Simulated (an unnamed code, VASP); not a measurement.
**One calculation of Pt3Rh, two programs**

Contents of INCAR:

```
SYSTEM = Pt3Rh
PREC = Accurate
ENCUT = 520
EDIFF = 1E-7
ISMEAR = 0
SIGMA = 0.05
LREAL = .FALSE.
LASPH = .TRUE.
NELM = 100
ALGO = Fast
ISIF = 2
LWAVE = .FALSE.
LCHARG = .FALSE.
GGA = CA
NBANDS = 30
```

KPOINTS

```
regular mesh
0
G
  10 10 10
  0 0 0
```

Contents of POSCAR:

```
Pt3Rh
1.0
    3.9098689896      0.0000000000      0.0000000000
    0.0000000000      3.9098689896      0.0000000000
    0.0000000000      0.0000000000      3.9098689896
Rh Pt
1 3
Direct
    0.5000000000      0.5000000000      0.5000000000
    0.5000000000      0.0000000000      0.0000000000
   -0.0002282122      0.5073457191     -0.0104654273
    0.0000000000      0.0000000000      0.5000000000
```

Input for the unnamed code:

```yaml
crystal:
  lattice:
    - [3.9098689896, 0.0, 0.0]
    - [0.0, 3.9098689896, 0.0]
    - [0.0, 0.0, 3.9098689896]
  atoms:
    - { symbol: Rh, position: [0.5, 0.5, 0.5] }
    - { symbol: Pt, position: [0.5, 0.0, 0.0] }
    - { symbol: Pt, position: [-0.0002282122, 0.5073457191, -0.0104654273] }
    - { symbol: Pt, position: [0.0, 0.0, 0.5] }
basis:
  ecutwfc: 420
  fft_grid_basis: typed
kpoints:
  mp_grid: { grid: [10, 10, 10] }
hamiltonian:
  xc: lda
  pseudopotentials: { kind: paw }
scf:
  occupations: { method: gaussian, width: 0.05 }
output:
  forces: true
  stress: true
  eigenvalues: true
  bader: true
  write_density: true
  volumetric_format: npy
```

Alike in both runs: task single point; functional LDA; k mesh 10 × 10 × 10; occupations gaussian, width 0.05 eV; no spin polarisation.

|  | VASP | unnamed code |
| --- | --- | --- |
| version | VASP 6.6.1 | unnamed code |
| potentials or method | VASP PAW LDA potentials, release 64 (Rh_pv, Pt), cutoff 520 eV | scalar-relativistic, plane waves, PAW |
| valence electrons in the cell | 45 | 71 |

The unnamed code gave:

```
gap on the k mesh at the Fermi level (eV)                     : none
pressure (GPa)                                                : -10.8
traceless stress, the component that is largest in VASP (GPa) : -0.07
rms of the force components (eV/Å)                            : 0.203
```

Estimate VASP's values.

gap on the k mesh at the Fermi level (eV): none; pressure (GPa): -10.2; traceless stress, the component that is largest in VASP (GPa): -0.07; rms of the force components (eV/Å): 0.205.

LDA's correlation is that of Perdew and Zunger in VASP and of Perdew and Wang (1992) in the unnamed code. Atom by atom the forces differ by 0.002 eV/Å (rms over components). A gap of «none» marks a metal or a gap that the smearing closes. VASP's potentials hold 45 valence electrons a cell and the unnamed code's 71, so a difference there can come from the potentials and not from the codes.

Spin-orbit coupling is off throughout.

How long it took:

|  | unnamed code | VASP |
| --- | --- | --- |
| wall time | 217 s | not given |
| run on | 1 thread | 1 core |
| processor | Arm Neoverse N1 | Intel Xeon 6975P-C (Granite Rapids) |
| launch command | `dft run input.yaml --threads 1 --pin off --max-ram 2560MiB --backend cpu --events-out ev --progress --plain --runs-dir out` | `mpirun -np 1 vasp_std > vasp.out` |

Each time is that of a single run on a shared host, so it is rough. A run may also have computed things that aren't shown. The unnamed code was a development build.
